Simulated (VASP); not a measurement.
# SnSe (Fm-3m) in VASP: further runs

Runs on SnSe. Level: PBE. Tasks: single point.

All numbers are computed with VASP 6.6.1; they aren't measurements. Logs are shortened: lines on timing, memory, paths and dates and some standing lists are left out, and cuts for length are marked.

## 1. The cell of the first run

The structure is cubic, space group Fm-3m (No. 225). The conventional cell has a = 5.958 Å, b = 5.958 Å, c = 5.958 Å, α = 90.00°, β = 90.00°, γ = 90.00°. Sn (site symmetry m-3m) has 6 Se at 2.98 Å within 3.9 Å. Se (site symmetry m-3m) has 6 Sn at 2.98 Å within 3.9 Å.

## 2. Single point, PBE (Ge replaced by Sn, lengths x 1.047, strained)

File INCAR:

```
ALGO = Normal
EDIFF = 1E-6
ENCUT = 500
GGA = PE
GGA_COMPAT = False
ISIF = 2
ISMEAR = 0
LASPH = True
LCHARG = True
LELF = True
LREAL = False
LVHAR = True
LWAVE = False
NBANDS = 17
NELM = 120
PREC = Accurate
SIGMA = 0.1
```

File KPOINTS:

```
k-points
0
Gamma
  6 6 6
```

File POSCAR:

```
SnSe
1.0
    0.0000000000      2.9788637423      2.9788637423
    2.9788637423      0.0000000000      2.9788637423
    2.9788637423      2.9788637423      0.0000000000
Sn Se
1 1
Direct
    0.0000000000      0.0000000000      0.0000000000
    0.5000000000      0.5000000000      0.5000000000
```

Potentials or basis: VASP PAW PBE potentials, release 64 (Sn_d, Se).

Command:

```sh
$ cat potpaw_PBE.64/Sn_d/POTCAR potpaw_PBE.64/Se/POTCAR > POTCAR
$ mpirun -np 1 vasp_std > vasp.out
```

OUTCAR:

```text
EDIFF = 1E-6
   ENCUT = 500
   GGA = PE
   ISIF = 2
   ISMEAR = 0
   LASPH = True
   LREAL = False
   NELM = 120
   PREC = Accurate

 ion  position               nearest neighbor table
   1  0.000  0.000  0.000-   2 2.98   2 2.98   2 2.98   2 2.98   2 2.98   2 2.98
   2  0.500  0.500  0.500-   1 2.98   1 2.98   1 2.98   1 2.98   1 2.98   1 2.98

  LATTYP: Found a face centered cubic cell.
 ALAT       =     5.9577274846

  Lattice vectors:

 A1 = (   0.0000000000,   2.9788637423,   2.9788637423)
 A2 = (   2.9788637423,   0.0000000000,   2.9788637423)
 A3 = (   2.9788637423,   2.9788637423,   0.0000000000)

Analysis of symmetry for initial positions (statically):
=====================================================================
 Subroutine PRICEL returns:
 Original cell was already a primitive cell.

 Routine SETGRP: Setting up the symmetry group for a
 face centered cubic supercell.

 Subroutine GETGRP returns: Found 48 space group operations
 (whereof 48 operations were pure point group operations)
 out of a pool of 48 trial point group operations.

The static configuration has the point symmetry O_h .

Analysis of symmetry for dynamics (positions and initial velocities):
=====================================================================
 Subroutine PRICEL returns:
 Original cell was already a primitive cell.

 Routine SETGRP: Setting up the symmetry group for a
 face centered cubic supercell.

 Subroutine GETGRP returns: Found 48 space group operations
 (whereof 48 operations were pure point group operations)
 out of a pool of 48 trial point group operations.

The dynamic configuration has the point symmetry O_h .

 Subroutine INISYM returns: Found 48 space group operations
 (whereof 48 operations are pure point group operations),
 and found     1 'primitive' translations

----------------------------------------------------------------------------------------

                                     Primitive cell

  volume of cell :      52.8667

  direct lattice vectors                    reciprocal lattice vectors
     0.000000000  2.978863742  2.978863742    -0.167849235  0.167849235  0.167849235
     2.978863742  0.000000000  2.978863742     0.167849235 -0.167849235  0.167849235
     2.978863742  2.978863742  0.000000000     0.167849235  0.167849235 -0.167849235

  length of vectors
     4.212749505  4.212749505  4.212749505     0.290723403  0.290723403  0.290723403

  position of ions in fractional coordinates (direct lattice)
     0.000000000  0.000000000  0.000000000
     0.500000000  0.500000000  0.500000000

  ion indices of the primitive-cell ions
   primitive index   ion index
                 1           1
                 2           2

----------------------------------------------------------------------------------------

 KPOINTS: k-points

Automatic generation of k-mesh.
 Grid dimensions read from file:
 generate k-points for:    6    6    6

 Generating k-lattice:

  Cartesian coordinates                     Fractional coordinates (reciprocal lattice)
    -0.027974872  0.027974872  0.027974872     0.166666667  0.000000000  0.000000000
     0.027974872 -0.027974872  0.027974872     0.000000000  0.166666667  0.000000000
     0.027974872  0.027974872 -0.027974872     0.000000000  0.000000000  0.166666667

  Length of vectors
     0.048453900  0.048453900  0.048453900

  Shift w.r.t. Gamma in fractional coordinates (k-lattice)
     0.000000000  0.000000000  0.000000000

 Subroutine IBZKPT returns following result:
 ===========================================

 Found     16 irreducible k-points:

 Following reciprocal coordinates:
            Coordinates               Weight
  0.000000  0.000000  0.000000      1.000000
  0.166667  0.000000  0.000000      8.000000
  0.333333  0.000000  0.000000      8.000000
  0.500000  0.000000  0.000000      4.000000
  0.166667  0.166667  0.000000      6.000000
  0.333333  0.166667  0.000000     24.000000
[... 8 lines left out ...]
 -0.333333  0.333333  0.166667     24.000000
 -0.333333  0.500000  0.166667     12.000000
   k-points           NKPTS =     16   k-points in BZ     NKDIM =     16   number of bands    NBANDS=     17
   number of dos      NEDOS =    301   number of ions     NIONS =      2
   total plane-waves  NPLWV =  32768
   dimension x,y,z NGX =    32 NGY =   32 NGZ =   32
   dimension x,y,z NGXF=    64 NGYF=   64 NGZF=   64
   ions per type =               1   1
   NGX,Y,Z   is equivalent  to a cutoff of  12.63, 12.63, 12.63 a.u.
   NGXF,Y,Z  is equivalent  to a cutoff of  25.26, 25.26, 25.26 a.u.
 SYSTEM =  unknown system
   PREC   = accura    normal or accurate (medium, high low for compatibility)
   ISTART =      0    job   : 0-new  1-cont  2-samecut
   ICHARG =      2    charge: 1-file 2-atom 10-const
   ISPIN  =      1    spin polarized calculation?
   LNONCOLLINEAR =      F non collinear calculations
   LSORBIT =      F    spin-orbit coupling
   LASPH  =      T    aspherical Exc in radial PAW
   ENCUT  =  500.0 eV  36.75 Ry    6.06 a.u.   7.68  7.68  7.68*2*pi/ulx,y,z
   NELM   =    120;   NELMIN=  2; NELMDL= -5     # of ELM steps
   EDIFF  = 0.1E-05   stopping-criterion for ELM
   LREAL  =      F    real-space projection
[... 7 lines left out ...]
   TEBEG  =    0.0;   TEEND  =   0.0 temperature during run
   PSTRESS=    0.0 pullay stress
   NELECT =      20.0000    total number of electrons
   NUPDOWN=      -1.0000    fix difference up-down
   EMIN   =  10.00;   EMAX   =-10.00  energy-range for DOS
   EFERMI =   0.00;   METHOD = LEGACY
   ISMEAR =     0;   SIGMA  =   0.10  broadening in eV -4-tet -1-fermi 0-gaus
   EFERMI_NEDOS =   21; number of points for ismear=-14 and -15
   IALGO  =     38    algorithm
   IMIX   =      4    mixing-type and parameters
     AMIX     =   0.40;   BMIX     =  1.00
     AMIX_MAG =   1.60;   BMIX_MAG =  1.00
  volume/ion in A,a.u.               =      26.43       178.38
  Fermi-wavevector in a.u.,A,eV,Ry     =   1.184016  2.237466 19.073920  1.401894
  Thomas-Fermi vector in A             =   2.320239
   LORBIT       =      0    0 simple, 1 ext, 2 COOP (PROOUT), +10 PAW based schemes
   GGA     = PE    functional components
   LHFCALC =     F    Hartree Fock is set to
   AEXX    =    0.0000 exact exchange contribution
   IVDW    =     0    specifies the selected vdW correction
   LEPSILON=     F    determine dielectric tensor
   LRPA    =     F    only Hartree local field effects (RPA)
 non-spin polarized calculation
 Gauss-broadening in eV      SIGMA  =   0.10
  energy-cutoff  :      500.00
  volume of cell :       52.87
 maximum number of plane-waves:      1363
   NGX = 15   NGY = 15   NGZ = 15

 number of electron      20.0000007 magnetization

 Free energy of the ion-electron system (eV)
  ---------------------------------------------------
  ext. energy  EPLUGINS =         0.00000000
  ---------------------------------------------------
  free energy    TOTEN  =        -8.22003359 eV

  energy without entropy =       -8.22003359  energy(sigma->0) =       -8.22003359

 E-fermi :   6.2653     XC(G=0):  -9.7492

 val. band max:        5.9056167395   @ k =   0.5000   0.0000   0.0000
 cond. band min:       6.6250976154   @ k =   0.5000   0.0000   0.0000
 fundamental gap:      0.7194808760
 Fermi energy:         6.2652701409

 k-point     1 :       0.0000    0.0000    0.0000
  band No.  band energies     occupation
      1     -15.6699      2.00000
      2     -15.6699      2.00000
      3     -15.6699      2.00000
      4     -15.6695      2.00000
      5     -15.6695      2.00000
      6      -8.1603      2.00000
[... 9 lines left out ...]
     16      11.7603      0.00000
     17      14.1145      0.00000

 k-point     2 :       0.1667    0.0000    0.0000
  band No.  band energies     occupation
      1     -15.6719      2.00000
      2     -15.6719      2.00000
      3     -15.6692      2.00000
      4     -15.6661      2.00000
      5     -15.6661      2.00000
      6      -7.9587      2.00000
[... 9 lines left out ...]
     16      12.4072      0.00000
     17      15.8639      0.00000

 k-point     3 :       0.3333    0.0000    0.0000
  band No.  band energies     occupation
      1     -15.6766      2.00000
      2     -15.6766      2.00000
      3     -15.6679      2.00000
      4     -15.6588      2.00000
      5     -15.6588      2.00000
      6      -7.4726      2.00000
[... 9 lines left out ...]
     16      14.0742      0.00000
     17      17.9999      0.00000

 k-point     4 :       0.5000    0.0000    0.0000
  band No.  band energies     occupation
      1     -15.6789      2.00000
      2     -15.6789      2.00000
      3     -15.6672      2.00000
      4     -15.6551      2.00000
      5     -15.6551      2.00000
      6      -7.1628      2.00000
[... 9 lines left out ...]
     16      16.1754      0.00000
     17      16.1814      0.00000

 k-point     5 :       0.1667    0.1667    0.0000
  band No.  band energies     occupation
      1     -15.6757      2.00000
      2     -15.6718      2.00000
      3     -15.6674      2.00000
      4     -15.6650      2.00000
      5     -15.6650      2.00000
      6      -7.8910      2.00000
[... 9 lines left out ...]
     16      13.5180      0.00000
     17      14.4849      0.00000

 k-point     6 :       0.3333    0.1667    0.0000
  band No.  band energies     occupation
      1     -15.6817      2.00000
      2     -15.6709      2.00000
      3     -15.6697      2.00000
      4     -15.6605      2.00000
      5     -15.6577      2.00000
      6      -7.4951      2.00000
[... 9 lines left out ...]
     16      15.0050      0.00000
     17      16.6543      0.00000
[... 121 lines left out ...]
 k-point    13 :       0.5000    0.5000    0.0000
  band No.  band energies     occupation
      1     -15.7031      2.00000
      2     -15.6774      2.00000
      3     -15.6609      2.00000
      4     -15.6499      2.00000
      5     -15.6499      2.00000
      6      -6.8562      2.00000
[... 9 lines left out ...]
     16      17.8463      0.00000
     17      18.6337      0.00000

 k-point    14 :       0.5000    0.3333    0.1667
  band No.  band energies     occupation
      1     -15.6872      2.00000
      2     -15.6698      2.00000
      3     -15.6695      2.00000
      4     -15.6570      2.00000
      5     -15.6552      2.00000
      6      -7.1284      2.00000
[... 9 lines left out ...]
     16      15.9720      0.00000
     17      16.5235      0.00000

 k-point    15 :      -0.3333    0.3333    0.1667
  band No.  band energies     occupation
      1     -15.6889      2.00000
      2     -15.6711      2.00000
      3     -15.6635      2.00000
      4     -15.6620      2.00000
      5     -15.6523      2.00000
      6      -6.9165      2.00000
[... 9 lines left out ...]
     16      17.4330      0.00000
     17      17.5060      0.00000

 k-point    16 :      -0.3333    0.5000    0.1667
  band No.  band energies     occupation
      1     -15.6957      2.00000
      2     -15.6707      2.00000
      3     -15.6661      2.00000
      4     -15.6569      2.00000
      5     -15.6499      2.00000
      6      -6.8342      2.00000
[... 9 lines left out ...]
     16      17.2647      0.00000
     17      18.7280      0.00000

------------------------ aborting loop because EDIFF is reached ----------------------------------------

  FORCE on cell =-STRESS in cart. coord.  units (eV):
  Direction    XX          YY          ZZ          XY          YZ          ZX
  --------------------------------------------------------------------------------------
  -------------------------------------------------------------------------------------
  Total        0.7660032      0.7660032      0.7660032     -0.0000000      0.0000000      0.0000000
  in kB       23.2144961     23.2144961     23.2144961     -0.0000000      0.0000000      0.0000000
  external PRESSURE =      23.2144961 kB  Pullay stress =       0.0000000 kB

 VOLUME and BASIS-vectors are now :
 -----------------------------------------------------------------------------
  energy-cutoff  :      500.00
  volume of cell :       52.87
      direct lattice vectors                 reciprocal lattice vectors
     0.000000000  2.978863742  2.978863742    -0.167849235  0.167849235  0.167849235
     2.978863742  0.000000000  2.978863742     0.167849235 -0.167849235  0.167849235
     2.978863742  2.978863742  0.000000000     0.167849235  0.167849235 -0.167849235

 POSITION                                       TOTAL-FORCE (eV/Angst)
 -----------------------------------------------------------------------------------
      0.00000      0.00000      0.00000        -0.000000      0.000000      0.000000
      2.97886      2.97886      2.97886         0.000000     -0.000000     -0.000000
 -----------------------------------------------------------------------------------
    total drift:                                0.000000     -0.000000     -0.000000

  FREE ENERGIE OF THE ION-ELECTRON SYSTEM (eV)
  ---------------------------------------------------
  free  energy   TOTEN  =        -8.2200335907 eV

  energy  without entropy=       -8.2200335857  energy(sigma->0) =       -8.22003359
```

Run time: 5.9 s. Hardware: 1 thread of Intel Xeon 6975P-C (Granite Rapids), shared host; peak memory 0.17 GiB.

What came out:

```
Free energy            : -8.2200 eV
Pressure               : 2.3 GPa
Band gap on the k mesh : 0.72 eV, direct
```

Caveat: the cell differs from its parent crystal (Ge replaced by Sn, lengths x 1.047, strained); spin-orbit coupling is left out, which moves the levels of the heavy elements.

## 3. Single point, PBE (Ge replaced by Sn, lengths x 1.047, strained)

File INCAR:

```
PREC = Accurate
ENCUT = 500
EDIFF = 1E-6
ISMEAR = 0
SIGMA = 0.02
LREAL = F
LASPH = T
NELM = 120
ALGO = Normal
ISIF = 2
LWAVE = F
LCHARG = F
GGA = PE
NBANDS = 17
GGA_COMPAT = F
```

File KPOINTS:

```
Automatic mesh
0
Gamma
  8 8 8
```

POSCAR is that of step 2.

Potentials or basis: VASP PAW PBE potentials, release 64 (Sn_d, Se).

Command:

```sh
$ cat potpaw_PBE.64/Sn_d/POTCAR potpaw_PBE.64/Se/POTCAR > POTCAR
$ mpirun -np 1 vasp_std > vasp.out
```

It took 7.9 s on 1 thread of Intel Xeon 6975P-C (Granite Rapids), shared host; peak memory 0.18 GiB.

Results (log left out):

```
Free energy            : -8.1999 eV
Pressure               : 2.7 GPa
Band gap on the k mesh : 0.71 eV, indirect (least direct gap 0.72 eV)
```

Levels at points of the mesh, in eV from the valence-band top:
```tsv
k point	band 8	band 9	band 10	band 11	band 12	band 13
(0.00, 0.00, 0.00)	-2.26	-2.26	-2.26	4.46	4.46	4.46
(0.50, 0.00, 0.00)	-2.00	-2.00	0.00	0.72	1.26	1.26
(0.50, 0.50, 0.00)	-5.66	-3.76	-3.76	2.94	5.55	5.55
```

Caveat: the cell differs from its parent crystal (Ge replaced by Sn, lengths x 1.047, strained); spin-orbit coupling is left out, which moves the levels of the heavy elements. A k mesh can miss the band edges.
